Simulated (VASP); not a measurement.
# LiPr3N2 (P-3m1) in VASP: further runs

Runs on LiPr3N2. Level: PBE. Tasks: single point.

Everything below comes from runs of VASP 6.6.1. Logs are shortened: lines on timing, memory, paths and dates and some standing lists are left out, and cuts for length are marked.

## (1) The cell of the first run

It takes space group P-3m1 (No. 164, trigonal). Conventional cell: a = 3.665 Å, b = 3.665 Å, c = 12.097 Å, α = 90.00°, β = 90.00°, γ = 120.00°. Li (site symmetry -3m) has 6 Li at 3.66 Å and 6 Pr at 3.82 Å and 6 N at 4.92 Å within 5.0 Å. Pr (site symmetry 3m) has 3 N at 2.47 Å within 3.3 Å. Pr (site symmetry -3m) has 6 N at 2.66 Å and 12 Pr at 3.57 to 3.66 Å within 3.7 Å. Within 3.3 Å of N (site symmetry 3m) lie 6 Pr at 2.47 to 2.66 Å.

The cell was generated, and may not be a known phase.

## (2) Single point, PBE

INCAR

```
PREC = Accurate
ENCUT = 750
EDIFF = 1E-6
ISMEAR = 0
SIGMA = 0.1
LREAL = False
LASPH = True
NELM = 200
ALGO = Normal
ISIF = 2
LWAVE = False
LCHARG = False
GGA = PE
NBANDS = 32
GGA_COMPAT = False
LMAXMIX = 6
```

KPOINTS

```
regular mesh
0
Gamma
  12 12 4
```

POSCAR

```
LiPr3N2
1.0
    3.6647409860      0.0000000000      0.0000000000
   -1.8323704930      3.1737587921      0.0000000000
    0.0000000000      0.0000000000     12.0974630919
Li Pr N
1 3 2
Direct
    0.0000000000      0.0000000000      0.0000000000
    0.3333333333      0.6666666667      0.2624275739
    0.6666666667      0.3333333333      0.7375724261
    0.0000000000      0.0000000000      0.5000000000
    0.3333333333      0.6666666667      0.6329563028
    0.6666666667      0.3333333333      0.3670436972
```

Potentials or basis: VASP PAW PBE potentials, release 64 (Li_sv, Pr_3, N), 4f in core.

Started as:

```bash
> cat potpaw_PBE.64/Li_sv/POTCAR potpaw_PBE.64/Pr_3/POTCAR potpaw_PBE.64/N/POTCAR > POTCAR
> mpirun -np 1 vasp_std > vasp.out
```

OUTCAR:

```text
PREC = Accurate
   ENCUT = 750
   EDIFF = 1E-6
   ISMEAR = 0
   LREAL = False
   LASPH = True
   NELM = 200
   ISIF = 2
   GGA = PE

 ion  position               nearest neighbor table
   1  0.000  0.000  0.000-
   2  0.333  0.667  0.262-   6 2.47   6 2.47   6 2.47   4 3.57   4 3.57   4 3.57
   3  0.667  0.333  0.738-   5 2.47   5 2.47   5 2.47   4 3.57   4 3.57   4 3.57
   4  0.000  0.000  0.500-   5 2.66   6 2.66   5 2.66   6 2.66   6 2.66   5 2.66   2 3.57   3 3.57
                             2 3.57   3 3.57   2 3.57   3 3.57
   5  0.333  0.667  0.633-   3 2.47   3 2.47   3 2.47   4 2.66   4 2.66   4 2.66
   6  0.667  0.333  0.367-   2 2.47   2 2.47   2 2.47   4 2.66   4 2.66   4 2.66

  LATTYP: Found a hexagonal cell.
 ALAT       =     3.6647409860
 C/A-ratio  =     3.3010417757

  Lattice vectors:

 A1 = (   3.6647409860,   0.0000000000,   0.0000000000)
 A2 = (  -1.8323704930,   3.1737587921,   0.0000000000)
 A3 = (   0.0000000000,   0.0000000000,  12.0974630919)

Analysis of symmetry for initial positions (statically):
=====================================================================
 Subroutine PRICEL returns:
 Original cell was already a primitive cell.

 Routine SETGRP: Setting up the symmetry group for a
 hexagonal supercell.

 Subroutine GETGRP returns: Found 12 space group operations
 (whereof 12 operations were pure point group operations)
 out of a pool of 24 trial point group operations.

The static configuration has the point symmetry D_3d.

Analysis of symmetry for dynamics (positions and initial velocities):
=====================================================================
 Subroutine PRICEL returns:
 Original cell was already a primitive cell.

 Routine SETGRP: Setting up the symmetry group for a
 hexagonal supercell.

 Subroutine GETGRP returns: Found 12 space group operations
 (whereof 12 operations were pure point group operations)
 out of a pool of 24 trial point group operations.

The dynamic configuration has the point symmetry D_3d.

 Subroutine INISYM returns: Found 12 space group operations
 (whereof 12 operations are pure point group operations),
 and found     1 'primitive' translations

----------------------------------------------------------------------------------------

                                     Primitive cell

  volume of cell :     140.7056

  direct lattice vectors                    reciprocal lattice vectors
     3.664740986  0.000000000  0.000000000     0.272870580  0.157541903  0.000000000
    -1.832370493  3.173758792  0.000000000     0.000000000  0.315083806  0.000000000
     0.000000000  0.000000000 12.097463092     0.000000000  0.000000000  0.082661959

  length of vectors
     3.664740986  3.664740986 12.097463092     0.315083806  0.315083806  0.082661959

  position of ions in fractional coordinates (direct lattice)
     0.000000000  0.000000000  0.000000000
     0.333333333  0.666666667  0.262427574
     0.666666667  0.333333333  0.737572426
     0.000000000  0.000000000  0.500000000
     0.333333333  0.666666667  0.632956303
     0.666666667  0.333333333  0.367043697

  ion indices of the primitive-cell ions
   primitive index   ion index
                 1           1
                 2           2
                 3           3
                 4           4
                 5           5
                 6           6

----------------------------------------------------------------------------------------

 KPOINTS: regular mesh

Automatic generation of k-mesh.
 Grid dimensions read from file:
 generate k-points for:   12   12    4

 Generating k-lattice:

  Cartesian coordinates                     Fractional coordinates (reciprocal lattice)
     0.022739215  0.013128492  0.000000000     0.083333333  0.000000000  0.000000000
     0.000000000  0.026256984  0.000000000     0.000000000  0.083333333  0.000000000
     0.000000000  0.000000000  0.020665490     0.000000000  0.000000000  0.250000000

  Length of vectors
     0.026256984  0.026256984  0.020665490

  Shift w.r.t. Gamma in fractional coordinates (k-lattice)
     0.000000000  0.000000000  0.000000000

 Subroutine IBZKPT returns following result:
 ===========================================

 Found     69 irreducible k-points:

 Following reciprocal coordinates:
            Coordinates               Weight
  0.000000  0.000000  0.000000      1.000000
  0.083333 -0.000000  0.000000      6.000000
  0.166667  0.000000  0.000000      6.000000
  0.250000  0.000000  0.000000      6.000000
  0.333333  0.000000  0.000000      6.000000
  0.416667 -0.000000  0.000000      6.000000
[... 16 lines left out ...]
  0.166667  0.000000  0.250000      6.000000
  0.000000  0.166667  0.250000      6.000000
 [... further k-points ...]
   k-points           NKPTS =     69   k-points in BZ     NKDIM =     69   number of bands    NBANDS=     32
   number of dos      NEDOS =    301   number of ions     NIONS =      6
   total plane-waves  NPLWV = 139968
   dimension x,y,z NGX =    36 NGY =   36 NGZ =  108
   dimension x,y,z NGXF=    72 NGYF=   72 NGZF=  216
   ions per type =               1   3   2
   NGX,Y,Z   is equivalent  to a cutoff of  16.33, 16.33, 14.84 a.u.
   NGXF,Y,Z  is equivalent  to a cutoff of  32.66, 32.66, 29.68 a.u.
 SYSTEM =  unknown system
   PREC   = accura    normal or accurate (medium, high low for compatibility)
   ISTART =      0    job   : 0-new  1-cont  2-samecut
   ICHARG =      2    charge: 1-file 2-atom 10-const
   ISPIN  =      1    spin polarized calculation?
   LNONCOLLINEAR =      F non collinear calculations
   LSORBIT =      F    spin-orbit coupling
   LASPH  =      T    aspherical Exc in radial PAW
   ENCUT  =  750.0 eV  55.12 Ry    7.42 a.u.   8.18  8.18 27.01*2*pi/ulx,y,z
   NELM   =    200;   NELMIN=  2; NELMDL= -5     # of ELM steps
   EDIFF  = 0.1E-05   stopping-criterion for ELM
   LREAL  =      F    real-space projection
   EDIFFG = 0.1E-04   stopping-criterion for IOM
   NSW    =      0    number of steps for IOM
   IBRION =     -1    ionic relax: 0-MD 1-quasi-New 2-CG
   NFREE  =      0    steps in history (QN), initial steepest desc. (CG)
   ISIF   =      2    stress and relaxation
   ISYM   =      2    0-nonsym 1-usesym 2-fastsym
   POTIM  = 0.5000    time-step for ionic-motion
   TEBEG  =    0.0;   TEEND  =   0.0 temperature during run
   PSTRESS=    0.0 pullay stress
   NELECT =      46.0000    total number of electrons
   NUPDOWN=      -1.0000    fix difference up-down
   EMIN   =  10.00;   EMAX   =-10.00  energy-range for DOS
   EFERMI =   0.00;   METHOD = LEGACY
   ISMEAR =     0;   SIGMA  =   0.10  broadening in eV -4-tet -1-fermi 0-gaus
   EFERMI_NEDOS =   21; number of points for ismear=-14 and -15
   IALGO  =     38    algorithm
   IMIX   =      4    mixing-type and parameters
     AMIX     =   0.40;   BMIX     =  1.00
     AMIX_MAG =   1.60;   BMIX_MAG =  1.00
  volume/ion in A,a.u.               =      23.45       158.25
  Fermi-wavevector in a.u.,A,eV,Ry     =   1.127778  2.131191 17.305021  1.271883
  Thomas-Fermi vector in A             =   2.264465
   LORBIT       =      0    0 simple, 1 ext, 2 COOP (PROOUT), +10 PAW based schemes
   GGA     = PE    functional components
   LHFCALC =     F    Hartree Fock is set to
   AEXX    =    0.0000 exact exchange contribution
   IVDW    =     0    specifies the selected vdW correction
   LEPSILON=     F    determine dielectric tensor
   LRPA    =     F    only Hartree local field effects (RPA)
 non-spin polarized calculation
 Gauss-broadening in eV      SIGMA  =   0.10
  energy-cutoff  :      750.00
  volume of cell :      140.71
 maximum number of plane-waves:      6582
 NGX is ok and might be reduce to    36
   NGX = 17   NGY = 17   NGZ = 55

 number of electron      46.0000000 magnetization

 Free energy of the ion-electron system (eV)
  ---------------------------------------------------
  ext. energy  EPLUGINS =         0.00000000
  ---------------------------------------------------
  free energy    TOTEN  =       -37.73345647 eV

  energy without entropy =      -37.71118643  energy(sigma->0) =      -37.72232145

 E-fermi :   3.4567     XC(G=0):  -9.3437

 val. band max:        3.4507115372   @ k =   0.1667   0.0833   0.2500
 cond. band min:       3.4629635699   @ k =   0.0000   0.3333   0.2500
 fundamental gap:      0.0122520328
 Fermi energy:         3.4567159493

 k-point     1 :       0.0000    0.0000    0.0000
  band No.  band energies     occupation
      1     -43.3959      2.00000
      2     -33.0184      2.00000
      3     -33.0075      2.00000
      4     -32.4022      2.00000
      5     -15.8536      2.00000
      6     -15.3560      2.00000
[... 24 lines left out ...]
     31       6.8176      0.00000
     32       6.9324      0.00000

 k-point     2 :       0.0833   -0.0000    0.0000
  band No.  band energies     occupation
      1     -43.3958      2.00000
      2     -33.0100      2.00000
      3     -32.9997      2.00000
      4     -32.3952      2.00000
      5     -15.8270      2.00000
      6     -15.3552      2.00000
[... 24 lines left out ...]
     31       6.7427      0.00000
     32       6.9700      0.00000

 k-point     3 :       0.1667    0.0000    0.0000
  band No.  band energies     occupation
      1     -43.3956      2.00000
      2     -32.9869      2.00000
      3     -32.9784      2.00000
      4     -32.3762      2.00000
      5     -15.7605      2.00000
      6     -15.3712      2.00000
[... 24 lines left out ...]
     31       6.4978      0.00000
     32       6.7386      0.00000

 k-point     4 :       0.2500    0.0000    0.0000
  band No.  band energies     occupation
      1     -43.3953      2.00000
      2     -32.9552      2.00000
      3     -32.9491      2.00000
      4     -32.3500      2.00000
      5     -15.7133      2.00000
      6     -15.4679      2.00000
[... 654 lines left out ...]
     31       6.6468      0.00000
     32       7.0130      0.00000

 k-point    23 :       0.1667    0.0000    0.2500
  band No.  band energies     occupation
      1     -43.3956      2.00000
      2     -32.9869      2.00000
      3     -32.9784      2.00000
      4     -32.3762      2.00000
      5     -15.7606      2.00000
      6     -15.3710      2.00000
[... 24 lines left out ...]
     31       6.7048      0.00000
     32       6.8034      0.00000

 k-point    24 :       0.0000    0.1667    0.2500
  band No.  band energies     occupation
      1     -43.3956      2.00000
      2     -32.9869      2.00000
      3     -32.9784      2.00000
      4     -32.3762      2.00000
      5     -15.7606      2.00000
      6     -15.3710      2.00000
[... 24 lines left out ...]
     31       6.6562      0.00000
     32       6.7793      0.00000

 [... further k-points ...]
[... 5 lines left out ...]
  --------------------------------------------------------------------------------------
  -------------------------------------------------------------------------------------
  Total       -0.0883153     -0.0883153     -0.0391440      0.0000000      0.0000000      0.0000000
  in kB       -1.0056229     -1.0056229     -0.4457221      0.0000000      0.0000000      0.0000000
  external PRESSURE =      -0.8189893 kB  Pullay stress =       0.0000000 kB

 VOLUME and BASIS-vectors are now :
 -----------------------------------------------------------------------------
  energy-cutoff  :      750.00
  volume of cell :      140.71
      direct lattice vectors                 reciprocal lattice vectors
     3.664740986  0.000000000  0.000000000     0.272870580  0.157541903  0.000000000
    -1.832370493  3.173758792  0.000000000     0.000000000  0.315083806  0.000000000
     0.000000000  0.000000000 12.097463092     0.000000000  0.000000000  0.082661959

 POSITION                                       TOTAL-FORCE (eV/Angst)
 -----------------------------------------------------------------------------------
      0.00000      0.00000      0.00000        -0.000000      0.000000      0.000000
     -0.00000      2.11584      3.17471        -0.000000      0.000000      0.008151
      1.83237      1.05792      8.92276         0.000000     -0.000000     -0.008151
      0.00000      0.00000      6.04873        -0.000000      0.000000      0.000000
     -0.00000      2.11584      7.65717        -0.000000     -0.000000      0.010934
      1.83237      1.05792      4.44030         0.000000      0.000000     -0.010934
 -----------------------------------------------------------------------------------
    total drift:                                0.000000     -0.000000      0.000000

  FREE ENERGIE OF THE ION-ELECTRON SYSTEM (eV)
  ---------------------------------------------------
  free  energy   TOTEN  =       -37.7334564681 eV

  energy  without entropy=      -37.7111864339  energy(sigma->0) =      -37.72232145
```

Wall time 4.8 min (1 thread of Intel Xeon 6975P-C (Granite Rapids), shared host); peak memory 0.67 GiB.

What came out:

```yaml
Free_energy: -37.7335 eV
Pressure: -0.1 GPa
Largest_force: 0.011 eV/Å
Band_gap_on_the_k_mesh: zero (bands 23 and 24 overlap by 0.64 eV)
```

Forces on the atoms (eV/Å):
```
Li   0.000  0.000  0.000
Pr   0.000  0.000  0.008
Pr   0.000  0.000 -0.008
Pr   0.000  0.000  0.000
N    0.000  0.000  0.011
N    0.000  0.000 -0.011
```

Levels at points of the mesh, in eV from the Fermi level:
| k point | band 21 | band 22 | band 23 | band 24 | band 25 | band 26 |
| --- | --- | --- | --- | --- | --- | --- |
| (0.00, 0.00, 0.00) | -2.84 | -2.42 | -0.77 | 0.67 | 1.41 | 1.41 |
| (0.50, 0.00, 0.00) | -2.38 | -1.32 | 0.10 | 0.17 | 0.66 | 1.00 |
| (0.00, 0.00, 0.50) | -2.84 | -2.25 | -1.10 | 1.06 | 1.41 | 1.41 |
| (0.50, 0.00, 0.50) | -2.37 | -1.30 | 0.06 | 0.10 | 0.65 | 1.00 |

Caveat: spin-orbit coupling is left out, which moves the levels of the heavy elements; the 4f electrons are frozen in the core, so they carry no moment and show no levels; the run has no spin polarisation. With open d or f shells a metallic result of PBE can be an artefact of self-interaction; +U or a hybrid may open a gap.

[end of part 1 of 2]

The gap in the log of VASP goes by the Fermi energy; the results here count the filled bands.